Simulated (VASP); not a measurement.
Crystal: GdN.

```
Gd N
1.0
     3.01889    0.00000    0.00000
     0.00000    3.01889    0.00000
     0.00000    0.00000    3.01889
Gd N
1 1
Cartesian
  0.0000 0.0000 0.0000
  1.5094 1.5094 1.5094
```

Program: VASP 6.6.1. Alike in all runs: task single point; potentials or basis VASP PAW PBE potentials, release 64 (Gd, N); cell as given; k mesh 12 × 12 × 12.

Question: Order these runs on this cell by their pressure, lowest first.
A. level r2SCAN; spin off; cutoff (eV) 880; smearing gaussian 0.05 eV; second try not_converged
B. level RPBE; spin collinear, ferromagnetic start; cutoff (eV) 600; smearing gaussian 0.05 eV
C. level r2SCAN; spin collinear, ferromagnetic start; cutoff (eV) 800; smearing methfessel-paxton 0.001 eV

Answer: A (-1.4 GPa), C (0.4 GPa), B (6.3 GPa).

Caveats: the PAW data sets were made with another functional, which shifts forces and pressure a little; a cell with one magnetic atom can't hold antiferromagnetic order, which such compounds often take (at least some runs); an odd number of electrons without spin polarisation forces a metal (at least some runs); a magnetic or distorted state may lie lower (at least some runs); the cell stands under pressure (at least some runs).

Wall-clock times with 2 atoms in the input: RPBE single point, 6.4 min on one MPI rank; r2SCAN single point (2 runs), 11 to 21 min each on 1 to 4 MPI ranks. They ran on Intel Xeon Platinum 8259CL (Skylake/Cascade Lake) or virtual AMD Turin. Launch command of the longest: `mpirun -np 1 vasp_std > vasp.out`. Each time covers all that its run computed. The hosts were shared with other jobs.
